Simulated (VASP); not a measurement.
The system is BiPO.

```
Bi P O
1.0
     3.45022    0.00000    0.00000
    -1.72511    2.98798    0.00000
     0.00000    0.00000    5.50033
Bi P O
1 1 1
Cartesian
  1.7251 0.9960 3.4786
  0.0000 0.0000 0.1593
  0.0000 1.9920 2.2808
```

```yaml
Program: VASP 6.6.1
Task: relaxation of cell and atoms
Functional: PBE
Dispersion: D3(BJ)
Potentials_or_basis: VASP PAW PBE potentials, release 64 (Bi_d, P, O)
Cutoff: 600 eV
k_mesh: 15 × 15 × 8
Occupations: gaussian, width 0.1 eV
Spin: no spin polarisation
```

At the start: pressure 0.4 GPa; volume 18.90 Å³/atom.

**Question.** Where does the relaxation end?

**Answer.** Over 20 steps the energy falls by 3.2 meV/atom and the volume is 19.50 Å³/atom (+3.1 %); space group P3m1 (No. 156, to 0.1 Å) before and after.

Step by step:
```tsv
step	energy change (eV)	largest force (eV/Å)	pressure (GPa)	volume (Å³)
1	0.0000	0.1196	0.45	56.70
2	-0.0027	0.1168	-0.10	57.14
3	-0.0035	0.1136	-0.59	57.55
4	-0.0052	0.0828	-0.38	57.51
5	-0.0062	0.0679	-0.04	57.45
6	-0.0062	0.0746	0.03	57.44
7	-0.0066	0.0695	0.05	57.46
8	-0.0074	0.0540	0.12	57.49
9	-0.0083	0.0290	0.26	57.56
10	-0.0087	0.0662	-0.11	57.89
11	-0.0087	0.0686	-0.12	57.91
12	-0.0090	0.0570	-0.09	58.03
13	-0.0096	0.0225	-0.13	58.39
14	-0.0096	0.0111	-0.08	58.52
15	-0.0095	0.0133	-0.12	58.76
16	-0.0096	0.0033	-0.13	58.60
17	-0.0096	0.0061	-0.14	58.57
18	-0.0096	0.0330	0.17	58.38
19	-0.0097	0.0111	0.03	58.49
20	-0.0097	0.0045	0.01	58.49
```

Final structure:
```yaml
crystal:
  lattice:
    - [3.42779, 0.00000, 0.00000]
    - [-1.71389, 2.96855, 0.00000]
    - [0.00000, 0.00000, 5.74789]
  atoms:
    - { symbol: Bi, position: [0.66667, 0.33333, 0.62780] }
    - { symbol: P, position: [0.00000, 0.00000, 0.02431] }
    - { symbol: O, position: [0.33333, 0.66667, 0.42395] }
```

The PBE+D3(BJ) cell relaxation behind this (3 atoms in its input) took 21 min (wall time) on one MPI rank of AMD EPYC 9R45 (Zen 5). Launch command: `mpirun -np 1 vasp_std > vasp.out`. The host was shared, so the time is rough.
